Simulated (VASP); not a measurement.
Here is a VASP 6.6.1 calculation.

POSCAR

```
Cd
1.0
    2.9318644293      0.0000000000      0.0000000000
   -1.4659322147      2.5390690762      0.0000000000
    0.0000000000      0.0000000000      5.7384673697
Cd
2
Direct
    0.3333333333      0.6666666667      0.2500000000
    0.6666666667      0.3333333333      0.7500000000
```

The input INCAR.step1:

```
ALGO = Normal
EDIFF = 1E-4
ENCUT = 600
GGA = PE
ISMEAR = 0
LASPH = T
LCHARG = F
LREAL = F
LWAVE = T
NELM = 60
PREC = Accurate
SIGMA = 0.1
```

Contents of INCAR.step2:

```
ALGO = Normal
EDIFF = 1E-7
EDIFFG = -0.01
ENCUT = 600
IBRION = 2
ISIF = 4
ISMEAR = 0
ISTART = 1
LASPH = T
LCHARG = F
LMIXTAU = T
LREAL = F
LWAVE = F
METAGGA = R2SCAN
NELM = 60
NSW = 50
PREC = Accurate
SIGMA = 0.1
```

Contents of KPOINTS:

```
k-points
0
Gamma
  18 18 8
```

Potentials or basis: VASP PAW PBE potentials, release 64 (Cd).

The run is started by

```bash
$ cat potpaw_PBE.64/Cd/POTCAR > POTCAR
$ cp INCAR.step1 INCAR
$ mpirun -np 1 vasp_std > vasp.out
$ cp INCAR.step2 INCAR
$ mpirun -np 1 vasp_std > vasp.out
```

(1) Predict the band gap on the k mesh.

Results:

(1) zero (bands 12 and 13 overlap by 4.89 eV).

Run time: the r2SCAN cell relaxation behind this (2 atoms in its input) took 21 min of wall time on one MPI rank of virtual AMD Turin. The host was shared with other jobs.
